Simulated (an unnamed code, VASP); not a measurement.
# PbO2 in VASP and in the unnamed code

```
Pb O
1.0
     4.93350    0.00000    0.00000
     0.00000    4.93350    0.00000
     0.00000    0.00000    3.37320
Pb O
2 4
Direct
  0.00000 0.00000 0.00000
  0.50000 0.50000 0.50000
  0.30721 0.30721 0.00000
  0.19279 0.80721 0.50000
  0.80721 0.19279 0.50000
  0.69279 0.69279 0.00000
```

Alike in both runs: task single point; functional r2SCAN; k mesh 4 × 4 × 6; occupations fermi-dirac, width 0.02 eV; no spin polarisation.

```csv
,VASP,unnamed code
version,VASP 6.6.1,unnamed code
potentials or method,"VASP PAW PBE potentials, release 64 (Pb_d, O)","plane waves, PAW"
plane-wave cutoff (eV),520,500
valence electrons in the cell,52,52
```

The unnamed code gave:

```
pressure (GPa)                                                : 5.0
traceless stress, the component that is largest in VASP (GPa) : 1.05
rms of the force components (eV/Å)                            : 0.037
```

Question: Which values does VASP return?

Answer: Pressure (GPa): 6.0; traceless stress, the component that is largest in VASP (GPa): 1.34; rms of the force components (eV/Å): 0.046.

VASP's potentials were made for PBE, not for r2SCAN. Atom by atom the forces differ by 0.008 eV/Å (rms over components).

Neither program's run includes spin-orbit coupling.

Time and hardware:

- unnamed code: 9.3 s of wall time on 2 threads of an Arm Neoverse N1, started by `dft run input.yaml --threads 2 --pin off --max-ram 3686MiB --backend cpu --events-out ev --progress --plain --runs-dir out`.

Each time is that of a single run on a host shared with other jobs, which can slow it. A run may also have computed things that aren't shown. The unnamed code was a development build. These times show the scale of the cost.
